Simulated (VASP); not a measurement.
# ZnS (P3m1) in VASP: a series of runs, part 2 of 2

VASP 6.6.1.

## (3) Single point, r2SCAN (the distance across one plane changed)

Contents of POSCAR:

```
ZnS
1.0
   -3.8109987816      0.0000000000      0.0000000000
   -1.9054993908     -3.3004217586      0.0000000000
    0.0000000000      0.0000000000     13.9680000000
Zn S
4 4
Direct
    0.3333333333      0.3333333333      0.8066978093
    0.3333333333      0.3333333333      0.3603919674
    0.6666666667      0.6666666667      0.1372390464
    0.6666666667      0.6666666667      0.5835448883
    0.3333333333      0.3333333333      0.0859138746
    0.3333333333      0.3333333333      0.5322197165
    0.6666666667      0.6666666667      0.3090667955
    0.6666666667      0.6666666667      0.7553726375
```

Contents of INCAR.step1:

```
  PREC = Accurate
  ENCUT = 520
  ISMEAR = 0
  SIGMA = 0.05
  LREAL = False
  LASPH = True
  NELM = 80
  NBANDS = 46
  GGA = PE
  ALGO = Normal
  EDIFF = 1E-4
  LWAVE = True
  LCHARG = False
```

Contents of INCAR.step2:

```
  PREC = Accurate
  ENCUT = 520
  EDIFF = 1E-6
  ISMEAR = 0
  SIGMA = 0.05
  LREAL = False
  LASPH = True
  NELM = 80
  ALGO = Normal
  ISIF = 2
  LWAVE = False
  LCHARG = True
  METAGGA = R2SCAN
  LMIXTAU = True
  LELF = True
  LVHAR = True
  NBANDS = 46
  ISTART = 1
```

Contents of KPOINTS:

```
regular mesh
0
Gamma
  7 7 2
```

Potentials or basis: VASP PAW PBE potentials, release 64 (Zn, S).

The run is started by

```console
> cat potpaw_PBE.64/Zn/POTCAR potpaw_PBE.64/S/POTCAR > POTCAR
> cp INCAR.step1 INCAR
> mpirun -np 1 vasp_std > vasp.out
> cp INCAR.step2 INCAR
> mpirun -np 1 vasp_std > vasp.out
```

OUTCAR:

```text
PREC = Accurate
   ENCUT = 520
   EDIFF = 1E-6
   ISMEAR = 0
   LREAL = False
   LASPH = True
   NELM = 80
   ISIF = 2
   METAGGA = R2SCAN
   ISTART = 1

 ion  position               nearest neighbor table
   1  0.333  0.333  0.807-   8 2.31   8 2.31   8 2.31
   2  0.333  0.333  0.360-   7 2.31   7 2.31   7 2.31   6 2.40
   3  0.667  0.667  0.137-   5 2.31   5 2.31   5 2.31   7 2.40
   4  0.667  0.667  0.584-   6 2.31   6 2.31   6 2.31   8 2.40
   5  0.333  0.333  0.086-   3 2.31   3 2.31   3 2.31
   6  0.333  0.333  0.532-   4 2.31   4 2.31   4 2.31   2 2.40
   7  0.667  0.667  0.309-   2 2.31   2 2.31   2 2.31   3 2.40
   8  0.667  0.667  0.755-   1 2.31   1 2.31   1 2.31   4 2.40

  LATTYP: Found a hexagonal cell.
 ALAT       =     3.8109987816
 C/A-ratio  =     3.6651809147

  Lattice vectors:

 A1 = (   1.9054993908,   3.3004217586,   0.0000000000)
 A2 = (  -3.8109987816,   0.0000000000,   0.0000000000)
 A3 = (   0.0000000000,   0.0000000000,  13.9680000000)

Analysis of symmetry for initial positions (statically):
=====================================================================
 Subroutine PRICEL returns:
 Original cell was already a primitive cell.

 Routine SETGRP: Setting up the symmetry group for a
 hexagonal supercell.

 Subroutine GETGRP returns: Found  6 space group operations
 (whereof  6 operations were pure point group operations)
 out of a pool of 24 trial point group operations.

The static configuration has the point symmetry C_3v.

Analysis of symmetry for dynamics (positions and initial velocities):
=====================================================================
 Subroutine PRICEL returns:
 Original cell was already a primitive cell.

 Routine SETGRP: Setting up the symmetry group for a
[... 129 lines left out ...]
     AMIX_MAG =   1.60;   BMIX_MAG =  1.00
  volume/ion in A,a.u.               =      21.96       148.20
  Fermi-wavevector in a.u.,A,eV,Ry     =   1.216013  2.297931 20.118762  1.478687
  Thomas-Fermi vector in A             =   2.351381
   LORBIT       =      0    0 simple, 1 ext, 2 COOP (PROOUT), +10 PAW based schemes
   METAGGA = R2SCAN    functional components
   LHFCALC =     F    Hartree Fock is set to
   AEXX    =    0.0000 exact exchange contribution
   IVDW    =     0    specifies the selected vdW correction
   LEPSILON=     F    determine dielectric tensor
   LRPA    =     F    only Hartree local field effects (RPA)
 non-spin polarized calculation
 Gauss-broadening in eV      SIGMA  =   0.05
  energy-cutoff  :      520.00
  volume of cell :      175.69
 maximum number of plane-waves:      4758
   NGX = 15   NGY = 15   NGZ = 51

 number of electron      71.9999965 magnetization

 Free energy of the ion-electron system (eV)
  ---------------------------------------------------
  ext. energy  EPLUGINS =         0.00000000
  ---------------------------------------------------
  free energy    TOTEN  =       -74.01702009 eV

  energy without entropy =      -74.01657528  energy(sigma->0) =      -74.01679769

 E-fermi :   2.4492     XC(G=0):  -9.6300

 val. band max:        2.3884317873   @ k =   0.0000   0.0000   0.0000
 cond. band min:       2.4828708296   @ k =   0.0000   0.0000   0.0000
 fundamental gap:      0.0944390423
 Fermi energy:         2.4492070700

 k-point     1 :       0.0000    0.0000    0.0000
  band No.  band energies     occupation
      1     -13.7224      2.00000
      2     -12.7205      2.00000
      3     -11.6521      2.00000
      4     -10.2901      2.00000
      5      -6.9482      2.00000
      6      -6.9482      2.00000
[... 773 lines left out ...]
     45       8.7594      0.00000
     46       9.0475      0.00000

------------------------ aborting loop because EDIFF is reached ----------------------------------------

  FORCE on cell =-STRESS in cart. coord.  units (eV):
  Direction    XX          YY          ZZ          XY          YZ          ZX
  --------------------------------------------------------------------------------------
  -------------------------------------------------------------------------------------
  Total       -0.4071136     -0.4071136     -2.2367057      0.0000000      0.0000000      0.0000000
  in kB       -3.7126476     -3.7126476    -20.3975004      0.0000000      0.0000000      0.0000000
  external PRESSURE =      -9.2742652 kB  Pullay stress =       0.0000000 kB

 VOLUME and BASIS-vectors are now :
 -----------------------------------------------------------------------------
  energy-cutoff  :      520.00
  volume of cell :      175.69
      direct lattice vectors                 reciprocal lattice vectors
    -3.810998782  0.000000000  0.000000000    -0.262398405  0.151495789  0.000000000
    -1.905499391 -3.300421759  0.000000000     0.000000000 -0.302991579  0.000000000
     0.000000000  0.000000000 13.968000000     0.000000000  0.000000000  0.071592211

 POSITION                                       TOTAL-FORCE (eV/Angst)
 -----------------------------------------------------------------------------------
     -1.90550     -1.10014     11.26796        -0.000000     -0.000000      0.012107
     -1.90550     -1.10014      5.03396        -0.000000     -0.000000     -0.372711
     -3.81100     -2.20028      1.91696        -0.000000     -0.000000     -0.402512
     -3.81100     -2.20028      8.15095         0.000000      0.000000     -0.354577
     -1.90550     -1.10014      1.20005         0.000000     -0.000000     -0.501993
     -1.90550     -1.10014      7.43405         0.000000     -0.000000      0.368523
     -3.81100     -2.20028      4.31704         0.000000     -0.000000      0.392562
     -3.81100     -2.20028     10.55105         0.000000     -0.000000      0.858600
 -----------------------------------------------------------------------------------
    total drift:                                0.000000      0.000000     -0.014883

  FREE ENERGIE OF THE ION-ELECTRON SYSTEM (eV)
  ---------------------------------------------------
  free  energy   TOTEN  =       -74.0170200914 eV

  energy  without entropy=      -74.0165752819  energy(sigma->0) =      -74.01679769
```

OSZICAR.step1:

```text
N       E                     dE             d eps       ncg     rms          rms(c)
DAV:   1     0.590305429588E+03    0.59031E+03   -0.33003E+04  1472   0.183E+03
DAV:   2     0.547352935094E+02   -0.53557E+03   -0.51501E+03  1472   0.427E+02
DAV:   3    -0.245119810110E+02   -0.79247E+02   -0.78109E+02  1654   0.153E+02
DAV:   4    -0.285021534027E+02   -0.39902E+01   -0.39739E+01  1772   0.340E+01
DAV:   5    -0.285672597481E+02   -0.65106E-01   -0.65074E-01  1800   0.433E+00    0.138E+01
DAV:   6    -0.262417397271E+02    0.23255E+01   -0.37267E+00  2312   0.481E+01    0.106E+01
DAV:   7    -0.262456331784E+02   -0.38935E-02   -0.67579E+00  1920   0.153E+01    0.442E+00
DAV:   8    -0.261316430351E+02    0.11399E+00   -0.15308E+00  1874   0.131E+01    0.150E+00
DAV:   9    -0.261241341287E+02    0.75089E-02   -0.23304E-01  1848   0.521E+00    0.542E-01
DAV:  10    -0.261259572708E+02   -0.18231E-02   -0.31967E-02  1642   0.153E+00    0.456E-01
DAV:  11    -0.261263210965E+02   -0.36383E-03   -0.29122E-03  1684   0.408E-01    0.186E-01
DAV:  12    -0.261263129942E+02    0.81022E-05   -0.14211E-03  1792   0.311E-01    0.597E-02
DAV:  13    -0.261263442474E+02   -0.31253E-04   -0.35358E-04  1442   0.994E-02
   1 F= -.26126344E+02 E0= -.26125885E+02  d E =-.917636E-03
```

It took 6 min on 1 thread of Intel Xeon Platinum 8559C (Emerald Rapids), shared host; peak memory 0.35 GiB.

Results:

- Free energy: -74.0170 eV
- Pressure: -0.9 GPa
- Largest force: 0.859 eV/Å
- Band gap on the k mesh: 0.09 eV

Forces on the atoms (eV/Å):
```
Zn   0.000  0.000  0.012
Zn   0.000  0.000 -0.373
Zn   0.000  0.000 -0.403
Zn   0.000  0.000 -0.355
S    0.000  0.000 -0.502
S    0.000  0.000  0.369
S    0.000  0.000  0.393
S    0.000  0.000  0.859
```

Stress tensor (GPa, compression positive):
```
-0.37  0.00  0.00
 0.00 -0.37  0.00
 0.00  0.00 -2.04
```

Caveat: the cell differs from its parent crystal (the distance across one plane changed); semilocal functionals underestimate gaps, and a narrow one can read as zero; the PAW data sets were made with another functional, which shifts forces and pressure a little.

## (4) Single point, r2SCAN (the distance across one plane changed)

Contents of POSCAR:

```
ZnS
1.0
   -3.8109987816      0.0000000000      0.0000000000
   -1.9054993908     -3.3004217586      0.0000000000
    0.0000000000      0.0000000000     14.4680000000
Zn S
4 4
Direct
    0.3333333333      0.3333333333      0.7788191181
    0.3333333333      0.3333333333      0.3479371717
    0.6666666667      0.6666666667      0.1324961985
    0.6666666667      0.6666666667      0.5633781449
    0.3333333333      0.3333333333      0.0829447747
    0.3333333333      0.3333333333      0.5138267210
    0.6666666667      0.6666666667      0.2983857479
    0.6666666667      0.6666666667      0.7292676942
```

Contents of INCAR.step1:

```
SYSTEM = ZnS
ALGO = Normal
EDIFF = 1E-4
ENCUT = 520
GGA = PE
ISMEAR = 0
LASPH = .True.
LCHARG = .False.
LREAL = .False.
LWAVE = .True.
NBANDS = 46
NELM = 80
PREC = Accurate
SIGMA = 0.05
```

Contents of INCAR.step2:

```
SYSTEM = ZnS
ALGO = Normal
EDIFF = 1E-6
ENCUT = 520
ISIF = 2
ISMEAR = 0
ISTART = 1
LASPH = .True.
LCHARG = .False.
LMIXTAU = .True.
LREAL = .False.
LWAVE = .False.
METAGGA = R2SCAN
NBANDS = 46
NELM = 80
PREC = Accurate
SIGMA = 0.05
```

Contents of KPOINTS:

```
k-points
0
Gamma
  7 7 2
  0 0 0
```

The run is started by

```console
> cat potpaw_PBE.64/Zn/POTCAR potpaw_PBE.64/S/POTCAR > POTCAR
> cp INCAR.step1 INCAR
> mpirun -np 1 vasp_std > vasp.out
> cp INCAR.step2 INCAR
> mpirun -np 1 vasp_std > vasp.out
```

It took 6.7 min on 1 thread of Intel Xeon Platinum 8559C (Emerald Rapids), shared host; peak memory 0.35 GiB.

The run converged. Its results:

```
Free energy            : -73.7322 eV
Pressure               : -0.7 GPa
Largest force          : 0.997 eV/Å
Band gap on the k mesh : zero (filled and empty bands touch)
```

Forces on the atoms (eV/Å):
```
Zn   0.000  0.000 -0.276
Zn   0.000  0.000 -0.502
Zn   0.000  0.000 -0.443
Zn   0.000  0.000 -0.470
S    0.000  0.000 -0.253
S    0.000  0.000  0.452
S    0.000  0.000  0.496
S    0.000  0.000  0.997
```

Stress tensor (GPa, compression positive):
```
-0.44  0.00  0.00
 0.00 -0.44  0.00
 0.00  0.00 -1.09
```

Levels at points of the mesh, in eV from the Fermi level:
```
           k point  band 32  band 33  band 34  band 35  band 36  band 37  band 38  band 39  band 40  band 41
(0.00, 0.00, 0.00)    -1.36    -1.36    -1.05    -0.39     0.00     0.00     1.23     2.33     2.76     3.79
(0.00, 0.00, 0.50)    -1.40    -1.36    -1.36    -0.06     0.00     0.00     1.32     2.10     2.71     3.89
```

Caveat: the cell differs from its parent crystal (the distance across one plane changed); semilocal functionals underestimate gaps, and a narrow one can read as zero; the PAW data sets were made with another functional, which shifts forces and pressure a little.

## (5) Single point, r2SCAN (the distance across one plane changed)

Contents of POSCAR:

```
ZnS
1.0
   -3.8109987816      0.0000000000      0.0000000000
   -1.9054993908     -3.3004217586      0.0000000000
    0.0000000000      0.0000000000     15.4680000000
Zn S
4 4
Direct
    0.3333333333      0.3333333333      0.7284687742
    0.3333333333      0.3333333333      0.3254431730
    0.6666666667      0.6666666667      0.1239303724
    0.6666666667      0.6666666667      0.5269559736
    0.3333333333      0.3333333333      0.0775824282
    0.3333333333      0.3333333333      0.4806080295
    0.6666666667      0.6666666667      0.2790952289
    0.6666666667      0.6666666667      0.6821208301
```

Contents of INCAR.step1:

```
SYSTEM = ZnS
  PREC = Accurate
  ENCUT = 520
  ISMEAR = 0
  SIGMA = 0.05
  LREAL = .False.
  LASPH = .True.
  NELM = 100
  NBANDS = 46
  GGA = PE
  ALGO = Normal
  EDIFF = 1E-4
  LWAVE = .True.
  LCHARG = .False.
```

Contents of INCAR.step2:

```
SYSTEM = ZnS
  PREC = Accurate
  ENCUT = 520
  EDIFF = 1E-6
  ISMEAR = 0
  SIGMA = 0.05
  LREAL = .False.
  LASPH = .True.
  NELM = 100
  ALGO = Normal
  ISIF = 2
  LWAVE = .False.
  LCHARG = .False.
  METAGGA = R2SCAN
  LMIXTAU = .True.
  NBANDS = 46
  ISTART = 1
```

Contents of KPOINTS:

```
Automatic mesh
0
Gamma
  7 7 2
  0 0 0
```

The run is started by

```console
> cat potpaw_PBE.64/Zn/POTCAR potpaw_PBE.64/S/POTCAR > POTCAR
> cp INCAR.step1 INCAR
> mpirun -np 1 vasp_std > vasp.out
> cp INCAR.step2 INCAR
> mpirun -np 1 vasp_std > vasp.out
```

Run time: 8.4 min. Hardware: 1 thread of Intel Xeon Platinum 8559C (Emerald Rapids), shared host; peak memory 0.38 GiB.

The run converged. Its results:

```yaml
Free_energy: -73.4517 eV
Pressure: -0.3 GPa
Largest_force: 1.015 eV/Å
Band_gap_on_the_k_mesh: zero (bands 36 and 37 overlap by 0.26 eV)
```

Forces on the atoms (eV/Å):
```
Zn   0.000  0.000 -0.520
Zn   0.000  0.000 -0.521
Zn   0.000  0.000 -0.431
Zn   0.000  0.000 -0.566
S    0.000  0.000 -0.035
S    0.000  0.000  0.486
S    0.000  0.000  0.572
S    0.000  0.000  1.015
```

Stress tensor (GPa, compression positive):
```
-0.58  0.00  0.00
 0.00 -0.58  0.00
 0.00  0.00  0.22
```

Levels at points of the mesh, in eV from the Fermi level:
| k point | band 33 | band 34 | band 35 | band 36 | band 37 | band 38 | band 39 | band 40 |
| --- | --- | --- | --- | --- | --- | --- | --- | --- |
| (0.00, 0.00, 0.00) | -1.12 | -0.85 | -0.35 | 0.24 | 0.24 | 1.32 | 2.28 | 2.92 |
| (0.00, 0.00, 0.50) | -1.12 | -1.04 | -0.15 | 0.24 | 0.24 | 1.37 | 2.13 | 2.90 |

Caveat: the cell differs from its parent crystal (the distance across one plane changed); semilocal functionals underestimate gaps, and a narrow one can read as zero; the PAW data sets were made with another functional, which shifts forces and pressure a little.

## (6) Overview

| cell | gap on the mesh (eV) | pressure (GPa) | largest force (eV/Å) |
| --- | --- | --- | --- |
| a = 3.811, b = 3.811, c = 13.468 Å, angles 90.0, 90.0, 60.0°, 8 atoms | 0.98 | -1.1 | 0.85 |
| a = 3.811, b = 3.811, c = 13.968 Å, angles 90.0, 90.0, 60.0°, 8 atoms | 0.09 | -0.9 | 0.86 |
| a = 3.811, b = 3.811, c = 14.468 Å, angles 90.0, 90.0, 60.0°, 8 atoms | none | -0.7 | 1.00 |
| a = 3.811, b = 3.811, c = 15.468 Å, angles 90.0, 90.0, 60.0°, 8 atoms | none | -0.3 | 1.01 |

Alike in all rows: task single point; level r2SCAN; potentials or basis VASP PAW PBE potentials, release 64 (Zn, S); no spin polarisation; k mesh 7 × 7 × 2; cutoff (eV) 520; smearing gaussian 0.05 eV.

Caveats: the PAW data sets were made with another functional, which shifts forces and pressure a little; semilocal functionals underestimate gaps, and a narrow one can read as zero (at least some runs).

Total energies depend on the potentials used, so only differences within one code and one set of settings carry meaning.

The gap in the log of VASP goes by the Fermi energy; the results here count the filled bands.